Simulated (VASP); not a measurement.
# MgO (Fm-3m) in VASP: further runs

Runs on MgO. Level: r2SCAN. Tasks: single point.

All numbers are computed with VASP 6.6.1; they aren't measurements. Logs are shortened: lines on timing, memory, paths and dates and some standing lists are left out, and cuts for length are marked.

### 1 The cell of the first run

The structure is cubic, space group Fm-3m (No. 225). The conventional cell has a = 4.358 Å, b = 4.358 Å, c = 4.358 Å, α = 90.00°, β = 90.00°, γ = 90.00°. Within 2.9 Å of Mg (site symmetry m-3m) lie 6 O at 2.18 Å. O (site symmetry m-3m) has 6 Mg at 2.18 Å within 2.9 Å.

### 2 Single point, r2SCAN

Contents of POSCAR:

```
MgO
1.0
    0.0000000000      2.1790000000      2.1790000000
    2.1790000000      0.0000000000      2.1790000000
    2.1790000000      2.1790000000      0.0000000000
Mg O
1 1
Direct
    0.0000000000      0.0000000000      0.0000000000
    0.5000000000      0.5000000000      0.5000000000
```

Contents of INCAR.step1:

```
PREC     = Accurate       # precision mode
ENCUT    = 660            # plane-wave cutoff, eV
ISMEAR   = 0              # smearing method
SIGMA    = 0.02           # smearing width, eV
LREAL    = F              # projectors in reciprocal space
LASPH    = T              # aspherical terms in the spheres
NELM     = 120            # most SCF steps
NBANDS   = 11             # bands
GGA      = PE             # functional
ALGO     = Normal         # electronic algorithm
EDIFF    = 1E-5           # SCF threshold, eV
LWAVE    = T              # write WAVECAR
LCHARG   = F              # write CHGCAR
GGA_COMPAT= F
```

Contents of INCAR.step2:

```
PREC     = Accurate       # precision mode
ENCUT    = 660            # plane-wave cutoff, eV
EDIFF    = 1E-6           # SCF threshold, eV
ISMEAR   = 0              # smearing method
SIGMA    = 0.02           # smearing width, eV
LREAL    = F              # projectors in reciprocal space
LASPH    = T              # aspherical terms in the spheres
NELM     = 120            # most SCF steps
ALGO     = Normal         # electronic algorithm
ISIF     = 2              # what is computed and relaxed
LWAVE    = F              # write WAVECAR
LCHARG   = F              # write CHGCAR
METAGGA  = R2SCAN         # meta-GGA
LMIXTAU  = T            
NBANDS   = 11             # bands
ISTART   = 1            
GGA_COMPAT= F
```

Contents of KPOINTS:

```
Automatic mesh
0
Gamma
  8 8 8
```

Potentials or basis: VASP PAW PBE potentials, release 64 (Mg, O).

Run with:

```bash
cat potpaw_PBE.64/Mg/POTCAR potpaw_PBE.64/O/POTCAR > POTCAR
cp INCAR.step1 INCAR
mpirun -np 1 vasp_std > vasp.out
cp INCAR.step2 INCAR
mpirun -np 1 vasp_std > vasp.out
```

OUTCAR:

```text
PREC = Accurate
   ENCUT = 660
   EDIFF = 1E-6
   ISMEAR = 0
   LREAL = F
   LASPH = T
   NELM = 120
   ISIF = 2
   METAGGA = R2SCAN
   ISTART = 1

 ion  position               nearest neighbor table
   1  0.000  0.000  0.000-   2 2.18   2 2.18   2 2.18   2 2.18   2 2.18   2 2.18
   2  0.500  0.500  0.500-   1 2.18   1 2.18   1 2.18   1 2.18   1 2.18   1 2.18

  LATTYP: Found a face centered cubic cell.
 ALAT       =     4.3580000000

  Lattice vectors:

 A1 = (   0.0000000000,   2.1790000000,   2.1790000000)
 A2 = (   2.1790000000,   0.0000000000,   2.1790000000)
 A3 = (   2.1790000000,   2.1790000000,   0.0000000000)

Analysis of symmetry for initial positions (statically):
=====================================================================
 Subroutine PRICEL returns:
 Original cell was already a primitive cell.

 Routine SETGRP: Setting up the symmetry group for a
 face centered cubic supercell.

 Subroutine GETGRP returns: Found 48 space group operations
 (whereof 48 operations were pure point group operations)
 out of a pool of 48 trial point group operations.

The static configuration has the point symmetry O_h .

Analysis of symmetry for dynamics (positions and initial velocities):
=====================================================================
 Subroutine PRICEL returns:
 Original cell was already a primitive cell.

 Routine SETGRP: Setting up the symmetry group for a
 face centered cubic supercell.

 Subroutine GETGRP returns: Found 48 space group operations
 (whereof 48 operations were pure point group operations)
 out of a pool of 48 trial point group operations.

The dynamic configuration has the point symmetry O_h .

 Subroutine INISYM returns: Found 48 space group operations
 (whereof 48 operations are pure point group operations),
 and found     1 'primitive' translations

----------------------------------------------------------------------------------------

                                     Primitive cell

  volume of cell :      20.6920

  direct lattice vectors                    reciprocal lattice vectors
     0.000000000  2.179000000  2.179000000    -0.229463056  0.229463056  0.229463056
     2.179000000  0.000000000  2.179000000     0.229463056 -0.229463056  0.229463056
     2.179000000  2.179000000  0.000000000     0.229463056  0.229463056 -0.229463056

  length of vectors
     3.081571352  3.081571352  3.081571352     0.397441672  0.397441672  0.397441672

  position of ions in fractional coordinates (direct lattice)
     0.000000000  0.000000000  0.000000000
     0.500000000  0.500000000  0.500000000

  ion indices of the primitive-cell ions
   primitive index   ion index
                 1           1
                 2           2

----------------------------------------------------------------------------------------

 KPOINTS: Automatic mesh

Automatic generation of k-mesh.
 Grid dimensions read from file:
 generate k-points for:    8    8    8

 Generating k-lattice:

  Cartesian coordinates                     Fractional coordinates (reciprocal lattice)
    -0.028682882  0.028682882  0.028682882     0.125000000  0.000000000  0.000000000
     0.028682882 -0.028682882  0.028682882     0.000000000  0.125000000  0.000000000
     0.028682882  0.028682882 -0.028682882     0.000000000  0.000000000  0.125000000

  Length of vectors
     0.049680209  0.049680209  0.049680209

  Shift w.r.t. Gamma in fractional coordinates (k-lattice)
     0.000000000  0.000000000  0.000000000

 Subroutine IBZKPT returns following result:
 ===========================================

 Found     29 irreducible k-points:

 Following reciprocal coordinates:
            Coordinates               Weight
  0.000000  0.000000  0.000000      1.000000
  0.125000  0.000000  0.000000      8.000000
  0.250000  0.000000  0.000000      8.000000
  0.375000  0.000000  0.000000      8.000000
  0.500000  0.000000  0.000000      4.000000
  0.125000  0.125000  0.000000      6.000000
[... 16 lines left out ...]
  0.500000  0.250000  0.125000     48.000000
 -0.375000  0.250000  0.125000     24.000000
 [... further k-points ...]
   k-points           NKPTS =     29   k-points in BZ     NKDIM =     29   number of bands    NBANDS=     11
   number of dos      NEDOS =    301   number of ions     NIONS =      2
   total plane-waves  NPLWV =  21952
   dimension x,y,z NGX =    28 NGY =   28 NGZ =   28
   dimension x,y,z NGXF=    56 NGYF=   56 NGZF=   56
   ions per type =               1   1
   NGX,Y,Z   is equivalent  to a cutoff of  15.11, 15.11, 15.11 a.u.
   NGXF,Y,Z  is equivalent  to a cutoff of  30.21, 30.21, 30.21 a.u.
 SYSTEM =  unknown system
   PREC   = accura    normal or accurate (medium, high low for compatibility)
   ISTART =      1    job   : 0-new  1-cont  2-samecut
   ICHARG =      0    charge: 1-file 2-atom 10-const
   ISPIN  =      1    spin polarized calculation?
   LNONCOLLINEAR =      F non collinear calculations
   LSORBIT =      F    spin-orbit coupling
   LASPH  =      T    aspherical Exc in radial PAW
   ENCUT  =  660.0 eV  48.51 Ry    6.96 a.u.   6.46  6.46  6.46*2*pi/ulx,y,z
   NELM   =    120;   NELMIN=  2; NELMDL=  0     # of ELM steps
   EDIFF  = 0.1E-05   stopping-criterion for ELM
   LREAL  =      F    real-space projection
   EDIFFG = 0.1E-04   stopping-criterion for IOM
   NSW    =      0    number of steps for IOM
   IBRION =     -1    ionic relax: 0-MD 1-quasi-New 2-CG
   NFREE  =      0    steps in history (QN), initial steepest desc. (CG)
   ISIF   =      2    stress and relaxation
   ISYM   =      2    0-nonsym 1-usesym 2-fastsym
   POTIM  = 0.5000    time-step for ionic-motion
   TEBEG  =    0.0;   TEEND  =   0.0 temperature during run
   PSTRESS=    0.0 pullay stress
   NELECT =       8.0000    total number of electrons
   NUPDOWN=      -1.0000    fix difference up-down
   EMIN   =  10.00;   EMAX   =-10.00  energy-range for DOS
   EFERMI =   0.00;   METHOD = LEGACY
   ISMEAR =     0;   SIGMA  =   0.02  broadening in eV -4-tet -1-fermi 0-gaus
   EFERMI_NEDOS =   21; number of points for ismear=-14 and -15
   IALGO  =     38    algorithm
   IMIX   =      4    mixing-type and parameters
     AMIX     =   0.40;   BMIX     =  1.00
     AMIX_MAG =   1.60;   BMIX_MAG =  1.00
  volume/ion in A,a.u.               =      10.35        69.82
  Fermi-wavevector in a.u.,A,eV,Ry     =   1.192626  2.253736 19.352338  1.422357
  Thomas-Fermi vector in A             =   2.328660
   LORBIT       =      0    0 simple, 1 ext, 2 COOP (PROOUT), +10 PAW based schemes
   METAGGA = R2SCAN    functional components
   LHFCALC =     F    Hartree Fock is set to
   AEXX    =    0.0000 exact exchange contribution
   IVDW    =     0    specifies the selected vdW correction
   LEPSILON=     F    determine dielectric tensor
   LRPA    =     F    only Hartree local field effects (RPA)
 non-spin polarized calculation
 Gauss-broadening in eV      SIGMA  =   0.02
  energy-cutoff  :      660.00
  volume of cell :       20.69
 maximum number of plane-waves:       821
 NGX is ok and might be reduce to    28

 number of electron       8.0000001 magnetization

 Free energy of the ion-electron system (eV)
  ---------------------------------------------------
  ext. energy  EPLUGINS =         0.00000000
  ---------------------------------------------------
  free energy    TOTEN  =       -16.05047122 eV

  energy without entropy =      -16.05047122  energy(sigma->0) =      -16.05047122

 E-fermi :   2.2184     XC(G=0): -11.0780

 val. band max:        2.0657285363   @ k =   0.0000   0.0000   0.0000
 cond. band min:       6.7019333549   @ k =   0.0000   0.0000   0.0000
 fundamental gap:      4.6362048186
 Fermi energy:         2.2183522328

 k-point     1 :       0.0000    0.0000    0.0000
  band No.  band energies     occupation
      1     -15.6447      2.00000
      2       2.0657      2.00000
      3       2.0657      2.00000
      4       2.0657      2.00000
      5       6.7019      0.00000
      6      18.2958      0.00000
      7      18.2958      0.00000
      8      18.2958      0.00000
      9      22.1562      0.00000
     10      23.8199      0.00000
     11      23.8199      0.00000

 k-point     2 :       0.1250    0.0000    0.0000
  band No.  band energies     occupation
      1     -15.5121      2.00000
      2       1.1840      2.00000
      3       1.9772      2.00000
      4       1.9772      2.00000
      5       7.6038      0.00000
      6      16.6507      0.00000
      7      18.6119      0.00000
      8      18.6119      0.00000
      9      22.6880      0.00000
     10      22.6880      0.00000
     11      24.0306      0.00000

 k-point     3 :       0.2500    0.0000    0.0000
  band No.  band energies     occupation
      1     -15.1723      2.00000
      2      -0.3728      2.00000
      3       1.7720      2.00000
      4       1.7720      2.00000
      5       9.1115      0.00000
      6      15.0181      0.00000
      7      18.9433      0.00000
      8      18.9433      0.00000
      9      22.3254      0.00000
     10      22.3254      0.00000
     11      23.8439      0.00000

 k-point     4 :       0.3750    0.0000    0.0000
  band No.  band energies     occupation
      1     -14.7990      2.00000
      2      -1.6284      2.00000
      3       1.5777      2.00000
      4       1.5777      2.00000
      5      10.0153      0.00000
      6      14.5772      0.00000
      7      18.6314      0.00000
      8      18.6314      0.00000
      9      23.1430      0.00000
     10      23.6687      0.00000
     11      23.6687      0.00000

 k-point     5 :       0.5000    0.0000    0.0000
  band No.  band energies     occupation
      1     -14.6324      2.00000
      2      -2.1088      2.00000
      3       1.5001      2.00000
      4       1.5001      2.00000
      5      10.2062      0.00000
      6      14.6796      0.00000
      7      18.4300      0.00000
      8      18.4300      0.00000
      9      22.8926      0.00000
     10      24.7040      0.00000
     11      24.7040      0.00000
[... 211 lines left out ...]
 k-point    21 :       0.5000    0.5000    0.0000
  band No.  band energies     occupation
      1     -14.4171      2.00000
      2      -1.6268      2.00000
      3       0.8315      2.00000
      4       0.8315      2.00000
      5      11.9385      0.00000
      6      12.0233      0.00000
      7      15.2485      0.00000
      8      20.8660      0.00000
      9      20.8660      0.00000
     10      26.7311      0.00000
     11      28.9778      0.00000

 k-point    22 :       0.3750    0.2500    0.1250
  band No.  band energies     occupation
      1     -14.9301      2.00000
      2      -0.6919      2.00000
      3       1.0385      2.00000
      4       1.5249      2.00000
      5      10.4773      0.00000
      6      14.0863      0.00000
      7      17.1627      0.00000
      8      19.6245      0.00000
      9      20.3723      0.00000
     10      24.6312      0.00000
     11      27.6667      0.00000

 k-point    23 :       0.5000    0.2500    0.1250
  band No.  band energies     occupation
      1     -14.6373      2.00000
      2      -1.2951      2.00000
      3       0.5276      2.00000
      4       1.2989      2.00000
      5      11.6339      0.00000
      6      14.0336      0.00000
      7      16.0185      0.00000
      8      19.1704      0.00000
      9      21.8540      0.00000
     10      24.5011      0.00000
     11      27.9260      0.00000

 k-point    24 :      -0.3750    0.2500    0.1250
  band No.  band energies     occupation
      1     -14.5094      2.00000
      2      -1.5441      2.00000
      3       0.3423      2.00000
      4       1.1900      2.00000
      5      11.9473      0.00000
      6      14.3643      0.00000
      7      15.6411      0.00000
      8      18.9101      0.00000
      9      22.6071      0.00000
     10      24.1606      0.00000
     11      28.1161      0.00000

 [... further k-points ...]
[... 5 lines left out ...]
  --------------------------------------------------------------------------------------
  -------------------------------------------------------------------------------------
  Total       -2.0275315     -2.0275315     -2.0275315      0.0000000     -0.0000000     -0.0000000
  in kB     -156.9916328   -156.9916328   -156.9916328      0.0000000     -0.0000000     -0.0000000
  external PRESSURE =    -156.9916328 kB  Pullay stress =       0.0000000 kB

 VOLUME and BASIS-vectors are now :
 -----------------------------------------------------------------------------
  energy-cutoff  :      660.00
  volume of cell :       20.69
      direct lattice vectors                 reciprocal lattice vectors
     0.000000000  2.179000000  2.179000000    -0.229463056  0.229463056  0.229463056
     2.179000000  0.000000000  2.179000000     0.229463056 -0.229463056  0.229463056
     2.179000000  2.179000000  0.000000000     0.229463056  0.229463056 -0.229463056

 POSITION                                       TOTAL-FORCE (eV/Angst)
 -----------------------------------------------------------------------------------
      0.00000      0.00000      0.00000        -0.000000     -0.000000      0.000000
      2.17900      2.17900      2.17900         0.000000      0.000000     -0.000000
 -----------------------------------------------------------------------------------
    total drift:                                0.000000      0.000000      0.000000

  FREE ENERGIE OF THE ION-ELECTRON SYSTEM (eV)
  ---------------------------------------------------
  free  energy   TOTEN  =       -16.0504712166 eV

  energy  without entropy=      -16.0504712166  energy(sigma->0) =      -16.05047122
```

Wall time 49 s (1 thread of Intel Xeon 8481C, shared host); peak memory 0.17 GiB.

What came out:

```
Free energy            : -16.0505 eV
Pressure               : -15.7 GPa
Band gap on the k mesh : 4.64 eV
```

Caveat: the cell stands under tension; the PAW data sets were made with another functional, which shifts forces and pressure a little.

[end of part 1 of 2]
